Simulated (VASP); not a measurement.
# PtS2 (P1) in VASP: single point with PBEsol

Aim: the single point of PtS2 with PBEsol.

Program: VASP 6.6.1. These are calculated values, not measurements. Logs are shortened: lines on timing, memory, paths and dates and some standing lists are left out, and cuts for length are marked.

### Step 1. The cell of the first run

The typed cell holds 24 atoms: a = 8.379 Å, b = 8.379 Å, c = 8.379 Å, α = 60.00°, β = 60.00°, γ = 60.00°.

### Step 2. Single point, PBEsol

The input, INCAR:

```
ALGO = Normal
EDIFF = 1E-6
ENCUT = 520
GGA = PS
ISIF = 2
ISMEAR = -1
LASPH = True
LCHARG = True
LELF = True
LREAL = Auto
LVHAR = True
LWAVE = False
NBANDS = 106
NELM = 100
PREC = Accurate
SIGMA = 0.026
```

The input, KPOINTS:

```
k-points
0
Gamma
  2 2 2
```

The input, POSCAR:

```
PtS2
1.0
    0.0000000000      5.9246210000      5.9246210000
    5.9246210000      0.0000000000      5.9246210000
    5.9246210000      5.9246210000      0.0000000000
Pt S
8 16
Direct
   -0.0217542185      0.0002340234     -0.0077118013
    0.0242576698     -0.0468297466      0.5099061189
    0.0057172433      0.4918565255     -0.0107889602
    0.0121382448      0.4868075949      0.4993660354
    0.4874518556      0.0016860994      0.0099931287
    0.4973637132      0.0028044832      0.5011840420
    0.5150479668      0.5039095328     -0.0145042189
    0.5068635614      0.4791892173      0.5140665538
    0.1358275913      0.1029394117      0.1677209394
    0.3593242504      0.3398175174      0.3522672590
    0.0649082870      0.1236600620      0.6499143152
    0.4373258644      0.3259020282      0.8795371046
    0.1721532061      0.6444406317      0.0537375302
    0.3653853133      0.8299478566      0.4522421772
    0.1672268150      0.5301288471      0.6466142729
    0.3525104813      0.9691114419      0.8313650780
    0.6386986611      0.0761462210      0.1454669421
    0.8711796079      0.4496748400      0.3322754316
    0.6655796210      0.1320057435      0.5507032433
    0.8598689266      0.3520337419      0.9376266431
    0.5493198637      0.6585030502      0.1320005111
    0.9005924598      0.8271643030      0.3998699664
    0.6604208944      0.5864676407      0.6475130645
    0.8544993849      0.8607580130      0.8611983788
```

Potentials or basis: VASP PAW PBE potentials, release 64 (Pt, S).

Started as:

```
$ cat potpaw_PBE.64/Pt/POTCAR potpaw_PBE.64/S/POTCAR > POTCAR
$ mpirun -np 1 vasp_std > vasp.out
```

OUTCAR:

```text
EDIFF = 1E-6
   ENCUT = 520
   GGA = PS
   ISIF = 2
   ISMEAR = -1
   LASPH = True
   LREAL = Auto
   NELM = 100
   PREC = Accurate

 ion  position               nearest neighbor table
   1  0.978  0.000  0.992-  17 2.35  11 2.35  20 2.46  13 2.50  16 2.65  24 2.70  22 2.82   9 3.00

   2  0.024  0.953  0.510-   9 2.36  14 2.37  24 2.43  22 2.46  11 2.47  19 2.52  15 2.89
   3  0.006  0.492  0.989-  20 2.35  18 2.41  15 2.41  24 2.54  13 2.66   9 2.69  12 2.96  21 3.12

   4  0.012  0.487  0.499-  22 2.33  23 2.42  10 2.42  15 2.42  18 2.43  11 2.53  20 3.00  13 3.05
[... 7 lines left out ...]
   9  0.136  0.103  0.168-   2 2.36   5 2.42   3 2.69   1 3.00
  10  0.359  0.340  0.352-   6 2.35   4 2.42   7 2.57   8 3.07
  11  0.065  0.124  0.650-   1 2.35   2 2.47   4 2.53   6 2.96
  12  0.437  0.326  0.880-   5 2.26   7 2.51   8 2.53  17 2.79   3 2.96
  13  0.172  0.644  0.054-   7 2.37   1 2.50   3 2.66   4 3.05
  14  0.365  0.830  0.452-   2 2.37   8 2.43   6 2.48   5 3.03
  15  0.167  0.530  0.647-   8 2.37   3 2.41   4 2.42   2 2.89
  16  0.353  0.969  0.831-   6 2.33   5 2.45   1 2.65
  17  0.639  0.076  0.145-   1 2.35   6 2.46   5 2.49  12 2.79   7 2.93
  18  0.871  0.450  0.332-   3 2.41   4 2.43   8 2.58  23 2.78
  19  0.666  0.132  0.551-   6 2.43   8 2.44   2 2.52  22 2.78
  20  0.860  0.352  0.938-   3 2.35   7 2.41   1 2.46   4 3.00
  21  0.549  0.659  0.132-   7 2.36   5 2.38   8 2.69   3 3.12
  22  0.901  0.827  0.400-   4 2.33   2 2.46  19 2.78   6 2.78   1 2.82
  23  0.660  0.586  0.648-   7 2.33   4 2.42   8 2.70  18 2.78   6 2.86
  24  0.854  0.861  0.861-   2 2.43   5 2.53   3 2.54   1 2.70

  LATTYP: Found a face centered cubic cell.
 ALAT       =    11.8492420000

  Lattice vectors:

 A1 = (   0.0000000000,   5.9246210000,   5.9246210000)
 A2 = (   5.9246210000,   0.0000000000,   5.9246210000)
 A3 = (   5.9246210000,   5.9246210000,   0.0000000000)

Analysis of symmetry for initial positions (statically):
=====================================================================
 Subroutine PRICEL returns:
 Original cell was already a primitive cell.

 Routine SETGRP: Setting up the symmetry group for a
 face centered cubic supercell.

 Subroutine GETGRP returns: Found  1 space group operations
 (whereof  1 operations were pure point group operations)
 out of a pool of 48 trial point group operations.

The static configuration has the point symmetry C_1 .

Analysis of symmetry for dynamics (positions and initial velocities):
=====================================================================
 Subroutine PRICEL returns:
 Original cell was already a primitive cell.

 Routine SETGRP: Setting up the symmetry group for a
 face centered cubic supercell.

 Subroutine GETGRP returns: Found  1 space group operations
[... 140 lines left out ...]
   PSTRESS=    0.0 pullay stress
   NELECT =     176.0000    total number of electrons
   NUPDOWN=      -1.0000    fix difference up-down
   EMIN   =  10.00;   EMAX   =-10.00  energy-range for DOS
   EFERMI =   0.00;   METHOD = LEGACY
   ISMEAR =    -1;   SIGMA  =   0.03  broadening in eV -4-tet -1-fermi 0-gaus
   EFERMI_NEDOS =   21; number of points for ismear=-14 and -15
   IALGO  =     38    algorithm
   IMIX   =      4    mixing-type and parameters
     AMIX     =   0.40;   BMIX     =  1.00
     AMIX_MAG =   1.60;   BMIX_MAG =  1.00
  volume/ion in A,a.u.               =      17.33       116.95
  Fermi-wavevector in a.u.,A,eV,Ry     =   1.229066  2.322598 20.552999  1.510603
  Thomas-Fermi vector in A             =   2.363967
   LORBIT       =      0    0 simple, 1 ext, 2 COOP (PROOUT), +10 PAW based schemes
   GGA     = PS    functional components
   LHFCALC =     F    Hartree Fock is set to
   AEXX    =    0.0000 exact exchange contribution
   IVDW    =     0    specifies the selected vdW correction
   LEPSILON=     F    determine dielectric tensor
   LRPA    =     F    only Hartree local field effects (RPA)
 non-spin polarized calculation
  energy-cutoff  :      520.00
  volume of cell :      415.92
 maximum number of plane-waves:     11228
 NGX is ok and might be reduce to    64

 number of electron     176.0000000 magnetization

 Free energy of the ion-electron system (eV)
  ---------------------------------------------------
  ext. energy  EPLUGINS =         0.00000000
  ---------------------------------------------------
  free energy    TOTEN  =      -124.15537199 eV

  energy without entropy =     -124.13170106  energy(sigma->0) =     -124.14353652

 E-fermi :   7.6178     XC(G=0): -11.2446

 val. band max:        7.6104251066   @ k =   0.5000   0.0000   0.0000
 cond. band min:       7.6364408000   @ k =   0.0000   0.5000   0.5000
 fundamental gap:      0.0260156934
 Fermi energy:         7.6177921157

 k-point     1 :       0.0000    0.0000    0.0000
  band No.  band energies     occupation
      1      -8.2512      2.00000
      2      -6.7906      2.00000
      3      -6.7532      2.00000
      4      -6.4782      2.00000
      5      -6.4231      2.00000
      6      -6.3015      2.00000
[... 813 lines left out ...]
     99       8.8661      0.00000
    100       9.0729      0.00000
 [bands above 100 left out]

------------------------ aborting loop because EDIFF is reached ----------------------------------------

  FORCE on cell =-STRESS in cart. coord.  units (eV):
  Direction    XX          YY          ZZ          XY          YZ          ZX
  --------------------------------------------------------------------------------------
  -------------------------------------------------------------------------------------
  Total       -4.6686875     -2.5541180     -2.5003341     -0.4205590     -4.2836431     -1.1724487
  in kB      -17.9843056     -9.8387478     -9.6315660     -1.6200404    -16.5010713     -4.5164032
  external PRESSURE =     -12.4848731 kB  Pullay stress =       0.0000000 kB

 VOLUME and BASIS-vectors are now :
 -----------------------------------------------------------------------------
  energy-cutoff  :      520.00
  volume of cell :      415.92
      direct lattice vectors                 reciprocal lattice vectors
     0.000000000  5.924621000  5.924621000    -0.084393584  0.084393584  0.084393584
     5.924621000  0.000000000  5.924621000     0.084393584 -0.084393584  0.084393584
     5.924621000  5.924621000  0.000000000     0.084393584  0.084393584 -0.084393584

 POSITION                                       TOTAL-FORCE (eV/Angst)
 -----------------------------------------------------------------------------------
      5.88032     11.67467      5.79712         0.005519      1.175071      0.580410
      8.66817      3.16472      5.79089         1.327946     -1.202867      0.063977
      8.77476      5.89457      2.94794         0.609231      0.839384      0.448851
      5.84270      3.03047      2.95606        -0.479656      0.109784     -0.724278
      0.06920      2.94717      2.89796        -0.864704      0.277228     -0.446296
      2.98594      5.91602      2.96331        -1.019527      0.358422      0.254090
[... 16 lines left out ...]
      7.31087      7.74901      7.38734         0.830959     -0.213914      0.439868
     10.20194     10.16486     10.16225        -0.870069      0.563769     -0.803067
 -----------------------------------------------------------------------------------
    total drift:                                0.008426      0.002401      0.000225

  FREE ENERGIE OF THE ION-ELECTRON SYSTEM (eV)
  ---------------------------------------------------
  free  energy   TOTEN  =      -124.1553719911 eV

  energy  without entropy=     -124.1317010565  energy(sigma->0) =     -124.14353652
```

Run time: 9.6 min. Hardware: 1 thread of Intel Xeon Platinum 8488C (Sapphire Rapids), shared host; peak memory 0.66 GiB.

Results:

```
Free energy            : -124.1554 eV
Pressure               : -1.2 GPa
Largest force          : 1.793 eV/Å
Band gap on the k mesh : zero (bands 88 and 89 overlap by 0.06 eV)
```

Forces on the atoms (eV/Å):
```
Pt   0.006  1.175  0.580
Pt   1.328 -1.203  0.064
Pt   0.609  0.839  0.449
Pt  -0.480  0.110 -0.724
Pt  -0.865  0.277 -0.446
Pt  -1.020  0.358  0.254
Pt   0.012  0.318 -0.770
Pt  -0.276  0.215  0.540
S    0.056  0.147  0.767
S    0.096 -0.579 -0.037
S    0.195 -0.666  0.172
S    0.143 -0.963  0.824
S   -0.221 -1.030 -0.134
S    0.094  0.406 -0.212
S    0.172  0.185 -0.274
S    0.518 -0.152 -0.269
S   -0.330  0.405 -0.835
S    0.037 -0.614 -0.236
S    0.046 -0.503  0.712
S    0.208  0.222 -0.425
S    0.311  0.499 -0.483
S   -0.600  0.205  0.846
S    0.831 -0.214  0.440
S   -0.870  0.564 -0.803
```

Stress tensor (GPa, compression positive):
```
-1.80 -0.16 -0.45
-0.16 -0.98 -1.65
-0.45 -1.65 -0.96
```

Levels at points of the mesh, in eV from the Fermi level:
| k point | band 84 | band 85 | band 86 | band 87 | band 88 | band 89 | band 90 | band 91 | band 92 | band 93 |
| --- | --- | --- | --- | --- | --- | --- | --- | --- | --- | --- |
| (0.00, 0.00, 0.00) | -0.72 | -0.43 | -0.20 | -0.06 | 0.05 | 0.11 | 0.14 | 0.20 | 0.24 | 0.43 |
| (0.50, 0.00, 0.00) | -0.50 | -0.49 | -0.44 | -0.39 | -0.17 | -0.01 | 0.16 | 0.40 | 0.55 | 0.56 |
| (0.00, 0.50, 0.00) | -0.56 | -0.44 | -0.36 | -0.28 | -0.20 | 0.06 | 0.16 | 0.34 | 0.37 | 0.51 |
| (0.00, 0.00, 0.50) | -0.48 | -0.37 | -0.30 | -0.29 | -0.21 | 0.06 | 0.15 | 0.32 | 0.45 | 0.52 |
| (0.50, 0.50, 0.50) | -0.51 | -0.46 | -0.43 | -0.40 | -0.24 | 0.16 | 0.37 | 0.42 | 0.48 | 0.54 |
| (0.50, 0.50, 0.00) | -0.85 | -0.72 | -0.63 | -0.45 | -0.25 | 0.07 | 0.28 | 0.40 | 0.64 | 0.69 |
| (0.00, 0.50, 0.50) | -0.84 | -0.77 | -0.63 | -0.27 | -0.10 | 0.02 | 0.21 | 0.43 | 0.56 | 0.69 |
| (0.50, 0.00, 0.50) | -0.87 | -0.86 | -0.81 | -0.34 | -0.04 | 0.16 | 0.26 | 0.42 | 0.49 | 0.53 |

Caveat: the k points lie up to 0.46 Å⁻¹ apart; the atoms stand as in a frame of molecular dynamics; the structure was generated, so it needn't be the stable form of PtS2; the PAW data sets were made with another functional, which shifts forces and pressure a little; spin-orbit coupling is left out, which moves the levels of the heavy elements.

The gap in the log of VASP goes by the Fermi energy; the results here count the filled bands.